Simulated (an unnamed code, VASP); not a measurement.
# Two plane-wave programs on NbC2

```
CELL_PARAMETERS angstrom
3.80353 0.00000 0.00000
-1.90177 3.29395 0.00000
0.00000 0.00000 5.74135
ATOMIC_POSITIONS crystal
Nb 0.33333 0.66667 0.25000
Nb 0.66667 0.33333 0.75000
C 0.33333 0.66667 0.63300
C 0.66667 0.33333 0.13300
C 0.33333 0.66667 0.86700
C 0.66667 0.33333 0.36700
```

Change from the starting cell: species swapped into the MoS2 type (P6_3/mmc, No. 194).

Alike in both runs: functional PBE; k mesh 6 × 6 × 2; occupations gaussian, width 0.1 eV; no spin polarisation.

The unnamed code relaxed the structure, and its values are those at the end. VASP's run is a single point on that final structure, the one shown.

|  | VASP | unnamed code |
| --- | --- | --- |
| version | VASP 6.6.1 | unnamed code |
| potentials or method | VASP PAW PBE potentials, release 64 (Nb_sv, C) | scalar-relativistic, plane waves, PAW |
| plane-wave cutoff (eV) | 520 | 420 |
| valence electrons in the cell | 42 | 42 |

VASP gave:

| Property | Result |
| --- | --- |
| gap on the k mesh at the Fermi level (eV) | none |
| pressure (GPa) | 0.2 |
| rms of the force components (eV/Å) | 0.048 |

**Question.** Estimate the unnamed code's values.

**Answer.** gap on the k mesh at the Fermi level (eV): none; pressure (GPa): 0.3; rms of the force components (eV/Å): 0.001.

A gap of «none» marks a metal or a gap that the smearing closes.

The k mesh is coarse, so the values compare programs but aren't converged.

Cost of the runs:

- unnamed code: 14 s of wall time on 1 thread of an AMD EPYC 9R45 (Zen 5), started by `dft run input.yaml --threads 1 --pin off --max-ram 2560MiB --backend cpu --events-out ev --progress --plain --runs-dir out`.

Each time is that of a single run on a shared host, so it is rough. The unnamed code's time covers its whole relaxation, of 24 steps. The unnamed code was a development build.
